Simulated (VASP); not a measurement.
Input of a VASP 6.6.1 run:

The input INCAR:

```
SYSTEM = CaMn2Bi2
PREC = Accurate
ENCUT = 500
EDIFF = 1E-6
ISMEAR = 0
SIGMA = 0.05
LREAL = .FALSE.
LASPH = .TRUE.
NELM = 120
ALGO = Normal
ISIF = 2
LWAVE = .FALSE.
LCHARG = .FALSE.
GGA = PE
NBANDS = 41
GGA_COMPAT = .FALSE.
```

File KPOINTS:

```
regular mesh
0
G
  12 12 6
  0 0 0
```

File POSCAR:

```
CaMn2Bi2
1.0
    3.8030068768      0.0000000000      0.0000000000
   -1.9015034384      3.2935005661      0.0000000000
    0.0000000000      0.0000000000      8.8800833043
Ca Mn Bi
1 2 2
Direct
    0.0000000000      0.0000000000      0.0000000000
    0.6666666667      0.3333333333      0.5567563745
    0.3333333333      0.6666666667      0.4432436255
    0.6666666667      0.3333333333      0.2611243309
    0.3333333333      0.6666666667      0.7388756691
```

Potentials or basis: VASP PAW PBE potentials, release 64 (Ca_sv, Mn_pv, Bi_d).

Run with:

```console
$ cat potpaw_PBE.64/Ca_sv/POTCAR potpaw_PBE.64/Mn_pv/POTCAR potpaw_PBE.64/Bi_d/POTCAR > POTCAR
$ mpirun -np 1 vasp_std > vasp.out
```

(1) Predict the pressure.

(2) What does it give for the largest force?

(3) Estimate the band gap on the k mesh.

Results:

(1) 2.8 GPa.

(2) 0.018 eV/Å.

(3) zero (bands 33 and 34 overlap by 0.44 eV).

Caveat: spin-orbit coupling is left out, which moves the levels of the heavy elements; the run has no spin polarisation.

Timing: a run of the PBE single point behind this (5 atoms in its input) needed 4.4 min of wall time on one MPI rank of Intel Xeon 6975P-C (Granite Rapids). The host was shared, so the time is rough.
